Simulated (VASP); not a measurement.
# Y (Fm-3m) in VASP: further runs, part 2 of 2

VASP 6.6.1.

## Step 5: Relaxation of cell and atoms, LDA, target pressure 20 GPa, at which the enthalpy is minimised

This run uses another cell than the first one, of 32.97 Å³/atom.

The input, INCAR:

```
PREC = Accurate ; ENCUT = 500
EDIFF = 1E-7 ; ISMEAR = 1
SIGMA = 0.05 ; LREAL = False
LASPH = True ; NELM = 120
ALGO = Normal ; ISIF = 3
LWAVE = False ; LCHARG = False
GGA = CA ; IBRION = 2
NSW = 80 ; EDIFFG = -0.02
PSTRESS = 200.0 ; GGA_COMPAT = False
NELMIN = 4
```

The input, KPOINTS:

```
Automatic mesh
0
Gamma
  8 8 8
```

The input, POSCAR:

```
Y
1.0
    0.0000000000      2.5450000000      2.5450000000
    2.5450000000      0.0000000000      2.5450000000
    2.5450000000      2.5450000000      0.0000000000
Y
1
Direct
    0.0000000000      0.0000000000      0.0000000000
```

Potentials or basis: VASP PAW LDA potentials, release 64 (Y_sv).

Started as:

```bash
cat potpaw_LDA.64/Y_sv/POTCAR > POTCAR
mpirun -np 1 vasp_std > vasp.out
```

OUTCAR:

```text
PREC = Accurate
   ENCUT = 500
   EDIFF = 1E-7
   ISMEAR = 1
   LREAL = False
   LASPH = True
   NELM = 120
   ISIF = 3
   GGA = CA
   IBRION = 2
   NSW = 80
   EDIFFG = -0.02
   PSTRESS = 200.0
   NELMIN = 4

 ion  position               nearest neighbor table
   1  0.000  0.000  0.000-

  LATTYP: Found a face centered cubic cell.
 ALAT       =     5.0900000000

  Lattice vectors:

 A1 = (   0.0000000000,   2.5450000000,   2.5450000000)
 A2 = (   2.5450000000,   0.0000000000,   2.5450000000)
 A3 = (   2.5450000000,   2.5450000000,   0.0000000000)

Analysis of symmetry for initial positions (statically):
=====================================================================
 Subroutine PRICEL returns:
 Original cell was already a primitive cell.

 Routine SETGRP: Setting up the symmetry group for a
 face centered cubic supercell.

 Subroutine GETGRP returns: Found 48 space group operations
 (whereof 48 operations were pure point group operations)
 out of a pool of 48 trial point group operations.

The static configuration has the point symmetry O_h .

Analysis of symmetry for dynamics (positions and initial velocities):
=====================================================================
 Subroutine PRICEL returns:
 Original cell was already a primitive cell.
[... 139 lines left out ...]
 Methfessel and Paxton  Order N= 1 SIGMA  =   0.05
  energy-cutoff  :      500.00
  volume of cell :       32.97
 maximum number of plane-waves:       869
 NGX is ok and might be reduce to    28

--------------------------------------- Ionic step        1  -------------------------------------------

 number of electron      11.0000001 magnetization

 Free energy of the ion-electron system (eV)
  ---------------------------------------------------
  ext. energy  EPLUGINS =         0.00000000
  ---------------------------------------------------
  free energy    TOTEN  =        -6.89011461 eV

  energy without entropy =       -6.88953222  energy(sigma->0) =       -6.88992048

 E-fermi :   2.8777     XC(G=0):  -9.6248

 val. band max:        2.7272813758   @ k =  -0.3750   0.2500   0.1250
 cond. band min:       2.9012789820   @ k =   0.5000   0.2500   0.1250
 fundamental gap:      0.1739976062
 Fermi energy:         2.8777013158

 k-point     1 :       0.0000    0.0000    0.0000
  band No.  band energies     occupation
      1     -39.6301      2.00000
      2     -19.4552      2.00000
      3     -19.4552      2.00000
      4     -19.4552      2.00000
      5      -1.8630      2.00000
      6       4.5659      0.00000
      7       4.5659      0.00000
      8       4.5659      0.00000
      9       6.5269      0.00000
[... 423 lines left out ...]
--------------------------------------- Ionic step        5  -------------------------------------------

 number of electron      11.0000000 magnetization

 Free energy of the ion-electron system (eV)
  ---------------------------------------------------
  ext. energy  EPLUGINS =         0.00000000
  ---------------------------------------------------
  free energy    TOTEN  =        -6.54483195 eV

  energy without entropy =       -6.54450315  energy(sigma->0) =       -6.54472235

 E-fermi :   5.0799     XC(G=0): -11.3393

 val. band max:        5.0505235219   @ k =   0.3750   0.2500   0.1250
 cond. band min:       5.1050705848   @ k =  -0.2500   0.3750   0.1250
 fundamental gap:      0.0545470629
 Fermi energy:         5.0798592312

 k-point     1 :       0.0000    0.0000    0.0000
  band No.  band energies     occupation
      1     -36.6964      2.00000
      2     -15.8698      2.00000
      3     -15.8698      2.00000
      4     -15.8698      2.00000
      5       0.1065      2.00000
      6       7.1967      0.00000
      7       7.1967      0.00000
      8       7.1967      0.00000
      9      10.3754      0.00000
[... 308 lines left out ...]
  energy  without entropy=       -6.5445031506  energy(sigma->0) =       -6.54472235

  enthalpy is  TOTEN    =        -3.8053010678 eV   P V=        2.7395308871

 reached required accuracy - stopping structural energy minimisation
```

OSZICAR:

```text
N       E                     dE             d eps       ncg     rms          rms(c)
DAV:   1     0.203533741480E+02    0.20353E+02   -0.55084E+03   522   0.106E+03
DAV:   2    -0.621977663890E+01   -0.26573E+02   -0.26101E+02   651   0.167E+02
DAV:   3    -0.708283457414E+01   -0.86306E+00   -0.85839E+00   733   0.228E+01
[... 59 lines left out ...]
DAV:   6    -0.654480044737E+01   -0.48513E-04   -0.26291E-05   531   0.524E-02    0.420E-02
DAV:   7    -0.654483106496E+01   -0.30618E-04   -0.55092E-05   750   0.456E-02    0.696E-03
DAV:   8    -0.654483183093E+01   -0.76597E-06   -0.63158E-07   585   0.739E-03    0.296E-03
DAV:   9    -0.654483195548E+01   -0.12455E-06   -0.35123E-07   734   0.289E-03    0.754E-04
DAV:  10    -0.654483195484E+01    0.64074E-09   -0.22363E-09   264   0.528E-04
   5 F= -.38053011E+01 E0= -.38051915E+01  d E =-.103059E+01
```

It took 2 min on 1 thread of Intel Xeon 8259CL, shared host; peak memory 0.16 GiB.

What came out:

| Property | Result |
| --- | --- |
| Free energy | -6.5448 eV |
| Relaxed volume | 21.95 Å³/atom |
| Relaxed cell | a = 3.143 Å, b = 3.143 Å, c = 3.143 Å, α = 60.00°, β = 60.00°, γ = 60.00° |
| Space group after relaxing (to 0.1 Å) | Fm-3m (No. 225) |
| Energy change on relaxing (the run minimises the enthalpy) | +345.3 meV/atom |
| Ionic steps | 5 |
| Pressure after relaxing | 20.0 GPa |
| Band gap on the k mesh | zero (an odd number of electrons rules out a gap without spin polarisation) |

Step by step:
```
step  energy change (eV)  largest force (eV/Å)  pressure (GPa)  volume (Å³)
   1              0.0000                0.0000           -4.45        32.97
   2              2.6777                0.0000           99.54        14.32
   3              0.2596                0.0000           17.80        22.67
   4              0.3058                0.0000           18.98        22.27
   5              0.3453                0.0000           20.02        21.95
```

Final structure:
```
Y
1.0
     0.00000    2.22216    2.22216
     2.22216    0.00000    2.22216
     2.22216    2.22216    0.00000
Y
1
Direct
  0.00000 0.00000 0.00000
```

Caveat: the cell is relaxed towards a set pressure, so the run minimises the enthalpy, not the energy; the volume moved by over 15 % at a fixed basis, so the end points are rough.

## Step 6: Relaxation of cell and atoms, LDA, target pressure 40 GPa, at which the enthalpy is minimised

This run uses another cell than the first one, of 32.97 Å³/atom.

The input, INCAR:

```
ALGO = Normal
EDIFF = 1E-7
EDIFFG = -0.02
ENCUT = 500
GGA_COMPAT = F
IBRION = 2
ISIF = 3
ISMEAR = 1
LASPH = T
LCHARG = F
LREAL = F
LWAVE = F
NELM = 120
NELMIN = 4
NSW = 80
PREC = Accurate
PSTRESS = 400.0
SIGMA = 0.05
```

The input, KPOINTS:

```
k-points
0
Gamma
  8 8 8
```

POSCAR is that of step 5.

Potentials or basis: VASP PAW LDA potentials, release 64 (Y_sv).

Started as:

```bash
cat potpaw_LDA.64/Y_sv/POTCAR > POTCAR
mpirun -np 1 vasp_std > vasp.out
```

OUTCAR:

```text
EDIFF = 1E-7
   EDIFFG = -0.02
   ENCUT = 500
   IBRION = 2
   ISIF = 3
   ISMEAR = 1
   LASPH = T
   LREAL = F
   NELM = 120
   NELMIN = 4
   NSW = 80
   PREC = Accurate
   PSTRESS = 400.0

 ion  position               nearest neighbor table
   1  0.000  0.000  0.000-

  LATTYP: Found a face centered cubic cell.
 ALAT       =     5.0900000000

  Lattice vectors:

 A1 = (   0.0000000000,   2.5450000000,   2.5450000000)
 A2 = (   2.5450000000,   0.0000000000,   2.5450000000)
 A3 = (   2.5450000000,   2.5450000000,   0.0000000000)

Analysis of symmetry for initial positions (statically):
=====================================================================
 Subroutine PRICEL returns:
 Original cell was already a primitive cell.

 Routine SETGRP: Setting up the symmetry group for a
 face centered cubic supercell.

 Subroutine GETGRP returns: Found 48 space group operations
 (whereof 48 operations were pure point group operations)
 out of a pool of 48 trial point group operations.

The static configuration has the point symmetry O_h .

Analysis of symmetry for dynamics (positions and initial velocities):
=====================================================================
 Subroutine PRICEL returns:
 Original cell was already a primitive cell.

 Routine SETGRP: Setting up the symmetry group for a
 face centered cubic supercell.

 Subroutine GETGRP returns: Found 48 space group operations
 (whereof 48 operations were pure point group operations)
 out of a pool of 48 trial point group operations.

The dynamic configuration has the point symmetry O_h .

 Subroutine INISYM returns: Found 48 space group operations
 (whereof 48 operations are pure point group operations),
 and found     1 'primitive' translations

----------------------------------------------------------------------------------------

                                     Primitive cell

[... 76 lines left out ...]
   NGX,Y,Z   is equivalent  to a cutoff of  12.93, 12.93, 12.93 a.u.
   NGXF,Y,Z  is equivalent  to a cutoff of  25.87, 25.87, 25.87 a.u.
 SYSTEM =  unknown system
   PREC   = accura    normal or accurate (medium, high low for compatibility)
   ISTART =      0    job   : 0-new  1-cont  2-samecut
   ICHARG =      2    charge: 1-file 2-atom 10-const
   ISPIN  =      1    spin polarized calculation?
   LNONCOLLINEAR =      F non collinear calculations
   LSORBIT =      F    spin-orbit coupling
   LASPH  =      T    aspherical Exc in radial PAW
   ENCUT  =  500.0 eV  36.75 Ry    6.06 a.u.   6.56  6.56  6.56*2*pi/ulx,y,z
   NELM   =    120;   NELMIN=  4; NELMDL= -5     # of ELM steps
   EDIFF  = 0.1E-06   stopping-criterion for ELM
   LREAL  =      F    real-space projection
   EDIFFG = -.2E-01   stopping-criterion for IOM
   NSW    =     80    number of steps for IOM
   IBRION =      2    ionic relax: 0-MD 1-quasi-New 2-CG
   NFREE  =      1    steps in history (QN), initial steepest desc. (CG)
   ISIF   =      3    stress and relaxation
   ISYM   =      2    0-nonsym 1-usesym 2-fastsym
   POTIM  = 0.5000    time-step for ionic-motion
   TEBEG  =    0.0;   TEEND  =   0.0 temperature during run
   PSTRESS=  400.0 pullay stress
   NELECT =      11.0000    total number of electrons
   NUPDOWN=      -1.0000    fix difference up-down
   EMIN   =  10.00;   EMAX   =-10.00  energy-range for DOS
   EFERMI =   0.00;   METHOD = LEGACY
   ISMEAR =     1;   SIGMA  =   0.05  broadening in eV -4-tet -1-fermi 0-gaus
   EFERMI_NEDOS =   21; number of points for ismear=-14 and -15
   IALGO  =     38    algorithm
   IMIX   =      4    mixing-type and parameters
     AMIX     =   0.40;   BMIX     =  1.00
     AMIX_MAG =   1.60;   BMIX_MAG =  1.00
  volume/ion in A,a.u.               =      32.97       222.48
  Fermi-wavevector in a.u.,A,eV,Ry     =   1.135467  2.145722 17.541799  1.289286
  Thomas-Fermi vector in A             =   2.272172
   LORBIT       =      0    0 simple, 1 ext, 2 COOP (PROOUT), +10 PAW based schemes
   GGA     = CA    functional components
   LHFCALC =     F    Hartree Fock is set to
   AEXX    =    0.0000 exact exchange contribution
   IVDW    =     0    specifies the selected vdW correction
   LEPSILON=     F    determine dielectric tensor
   LRPA    =     F    only Hartree local field effects (RPA)
 conjugate gradient relaxation of ions
 non-spin polarized calculation
 Methfessel and Paxton  Order N= 1 SIGMA  =   0.05
  energy-cutoff  :      500.00
  volume of cell :       32.97
 maximum number of plane-waves:       869
 NGX is ok and might be reduce to    28

--------------------------------------- Ionic step        1  -------------------------------------------

 number of electron      11.0000001 magnetization

 Free energy of the ion-electron system (eV)
  ---------------------------------------------------
  ext. energy  EPLUGINS =         0.00000000
  ---------------------------------------------------
  free energy    TOTEN  =        -6.89011461 eV

  energy without entropy =       -6.88953222  energy(sigma->0) =       -6.88992048

 E-fermi :   2.8777     XC(G=0):  -9.6248

 val. band max:        2.7272813758   @ k =  -0.3750   0.2500   0.1250
 cond. band min:       2.9012789820   @ k =   0.5000   0.2500   0.1250
 fundamental gap:      0.1739976062
 Fermi energy:         2.8777013158
[... 843 lines left out ...]
--------------------------------------- Ionic step        8  -------------------------------------------

 number of electron      11.0000000 magnetization

 Free energy of the ion-electron system (eV)
  ---------------------------------------------------
  ext. energy  EPLUGINS =         0.00000000
  ---------------------------------------------------
  free energy    TOTEN  =        -5.91562305 eV

  energy without entropy =       -5.91453447  energy(sigma->0) =       -5.91526019

 E-fermi :   6.2807     XC(G=0): -12.1346

 val. band max:        6.2788404211   @ k =   0.5000   0.2500   0.1250
 cond. band min:       6.3292734716   @ k =  -0.3750   0.2500   0.0000
 fundamental gap:      0.0504330505
 Fermi energy:         6.2807185858
[... 320 lines left out ...]
  energy  without entropy=       -5.9145344690  energy(sigma->0) =       -5.91526019

  enthalpy is  TOTEN    =        -1.2883119726 eV   P V=        4.6273110767

 reached required accuracy - stopping structural energy minimisation
```

OSZICAR:

```text
N       E                     dE             d eps       ncg     rms          rms(c)
DAV:   1     0.203533741480E+02    0.20353E+02   -0.55084E+03   522   0.106E+03
DAV:   2    -0.621977663890E+01   -0.26573E+02   -0.26101E+02   651   0.167E+02
DAV:   3    -0.708283457414E+01   -0.86306E+00   -0.85839E+00   733   0.228E+01
[... 98 lines left out ...]
DAV:   5    -0.591559336015E+01   -0.32416E-03   -0.58991E-04   742   0.117E-01    0.375E-02
DAV:   6    -0.591562041946E+01   -0.27059E-04   -0.22774E-05   591   0.471E-02    0.135E-02
DAV:   7    -0.591562272806E+01   -0.23086E-05   -0.61149E-06   741   0.118E-02    0.468E-03
DAV:   8    -0.591562303567E+01   -0.30761E-06   -0.31328E-07   502   0.577E-03    0.821E-04
DAV:   9    -0.591562304928E+01   -0.13605E-07   -0.81943E-08   408   0.123E-03
   8 F= -.12883120E+01 E0= -.12879491E+01  d E =-.446869E-03
```

Wall time 3.2 min (1 thread of Intel Xeon 8259CL, shared host); peak memory 0.22 GiB.

Results:

| Item | Value |
| --- | --- |
| Free energy | -5.9156 eV |
| Relaxed volume | 18.53 Å³/atom |
| Relaxed cell | a = 2.971 Å, b = 2.971 Å, c = 2.971 Å, α = 60.00°, β = 60.00°, γ = 60.00° |
| Space group after relaxing (to 0.1 Å) | Fm-3m (No. 225) |
| Energy change on relaxing (the run minimises the enthalpy) | +974.5 meV/atom |
| Ionic steps | 8 |
| Pressure after relaxing | 40.0 GPa |
| Band gap on the k mesh | zero (an odd number of electrons rules out a gap without spin polarisation) |

Step by step:
| step | energy change (eV) | largest force (eV/Å) | pressure (GPa) | volume (Å³) |
| --- | --- | --- | --- | --- |
| 1 | 0.0000 | 0.0000 | -4.45 | 32.97 |
| 2 | 29.3753 | 0.0000 | 1974.82 | 5.75 |
| 3 | -0.0461 | 0.0000 | 2.03 | 28.15 |
| 4 | 0.0499 | 0.0000 | 8.93 | 25.21 |
| 5 | 0.9502 | 0.0000 | 39.27 | 18.63 |
| 6 | 1.0086 | 0.0000 | 41.08 | 18.40 |
| 7 | 0.9359 | 0.0000 | 38.89 | 18.69 |
| 8 | 0.9745 | 0.0000 | 39.98 | 18.53 |

Final structure:
```xyz
1
Lattice="0.0000 2.1005 2.1005 2.1005 0.0000 2.1005 2.1005 2.1005 0.0000" Properties=species:S:1:pos:R:3 pbc="T T T"
Y     2.1005    0.0000    2.1005
```

Caveat: the cell is relaxed towards a set pressure, so the run minimises the enthalpy, not the energy; the volume moved by over 15 % at a fixed basis, so the end points are rough.

## Step 7: Overview

```tsv
task	cell	gap on the mesh (eV)	pressure (GPa)
single point	a = 3.147 Å, angles 60.0°, 1 atom	none	19.6
single point	a = 3.466 Å, angles 60.0°, 1 atom	none	-0.2
relaxation of cell and atoms	relaxed from a = 3.599 Å, angles 60.0°, 1 atom	none	0.0
relaxation of cell and atoms	relaxed to 20 GPa from a = 3.599 Å, angles 60.0°, 1 atom	none	20.0
relaxation of cell and atoms	relaxed to 40 GPa from a = 3.599 Å, angles 60.0°, 1 atom	none	40.0
```

Alike in all rows: level LDA; potentials or basis VASP PAW LDA potentials, release 64 (Y_sv); no spin polarisation; k mesh 8 × 8 × 8; cutoff (eV) 500; smearing methfessel-paxton 0.05 eV.

Caveats: the cell is relaxed towards a set pressure, so the run minimises the enthalpy, not the energy (at least some runs); the volume moved by over 15 % at a fixed basis, so the end points are rough (at least some runs); the cell stands under pressure (at least some runs).

Total energies depend on the potentials used, so only differences within one code and one set of settings carry meaning.

The gap in the log of VASP goes by the Fermi energy; the results here count the filled bands.